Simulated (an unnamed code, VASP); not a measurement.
**Nb3Sn: VASP beside the unnamed code**

INCAR

```
PREC = Accurate
ENCUT = 590
EDIFF = 1E-6
ISMEAR = 0
SIGMA = 0.05
LREAL = F
LASPH = T
NELM = 300
ALGO = All
ISIF = 2
LWAVE = F
LCHARG = F
GGA = PE
NBANDS = 63
GGA_COMPAT = F
ISEARCH = 1
KPAR = 4
```

KPOINTS

```
Automatic mesh
0
Gamma
  6 6 6
```

POSCAR

```
Nb3Sn
1.0
    5.3225286258      0.0000000000      0.0000000000
    0.0000000000      5.3225286258      0.0000000000
    0.0000000000      0.0000000000      5.3225286258
Nb Sn
6 2
Direct
    0.2500000000      0.0000000000      0.5000000000
    0.5000000000      0.7500000000      0.0000000000
    0.7500000000      0.0000000000      0.5000000000
    0.5000000000      0.2500000000      0.0000000000
    0.0000000000      0.5000000000      0.7500000000
    0.0000000000      0.5000000000      0.2500000000
    0.0000000000      0.0000000000      0.0000000000
    0.5000000000      0.5000000000      0.5000000000
```

Input for the unnamed code:

```yaml
crystal:
  lattice:
    - [5.3225286258, 0.0, 0.0]
    - [0.0, 5.3225286258, 0.0]
    - [0.0, 0.0, 5.3225286258]
  atoms:
    - { symbol: Nb, position: [0.25, 0.0, 0.5] }
    - { symbol: Nb, position: [0.5, 0.75, 0.0] }
    - { symbol: Nb, position: [0.75, 0.0, 0.5] }
    - { symbol: Nb, position: [0.5, 0.25, 0.0] }
    - { symbol: Nb, position: [0.0, 0.5, 0.75] }
    - { symbol: Nb, position: [0.0, 0.5, 0.25] }
    - { symbol: Sn, position: [0.0, 0.0, 0.0] }
    - { symbol: Sn, position: [0.5, 0.5, 0.5] }
basis:
  ecutwfc: 420
  ecutrho_ratio: 4
kpoints:
  mp_grid: { grid: [6, 6, 6] }
hamiltonian:
  xc: pbe
scf:
  occupations: { method: gaussian, width: 0.05 }
output:
  forces: true
  stress: true
  eigenvalues: true
```

Alike in both runs: task single point; functional PBE; k mesh 6 × 6 × 6; occupations gaussian, width 0.05 eV; no spin polarisation.

|  | VASP | unnamed code |
| --- | --- | --- |
| version | VASP 6.6.1 | unnamed code |
| potentials or method | VASP PAW PBE potentials, release 64 (Nb_sv, Sn_d) | scalar-relativistic, plane waves, PAW |
| plane-wave cutoff (eV) | 590 | 420 |
| valence electrons in the cell | 106 | 106 |

```csv
,VASP,unnamed code,unnamed code less VASP
gap on the k mesh at the Fermi level (eV),none,none,-
pressure (GPa),-0.6,-0.4,+0.20
```

A gap of «none» marks a metal or a gap that the smearing closes.

Run times:

|  | VASP | unnamed code |
| --- | --- | --- |
| wall time | not given | 5.7 s |
| run on | 4 cores (one MPI rank each) | 4 threads |
| processor | Intel Xeon Platinum 8259CL (Skylake/Cascade Lake) | Intel Xeon at 2.5 GHz (Skylake/Cascade Lake) |
| launch command | `mpirun -np 4 vasp_std > vasp.out` | `dft run input.yaml --threads 4 --pin off --max-ram 10240MiB --backend cpu --events-out ev --progress --plain --runs-dir out` |

Each time is that of a single run on a shared host, so it is rough. A time includes anything else that the run computed. The unnamed code was a development build.
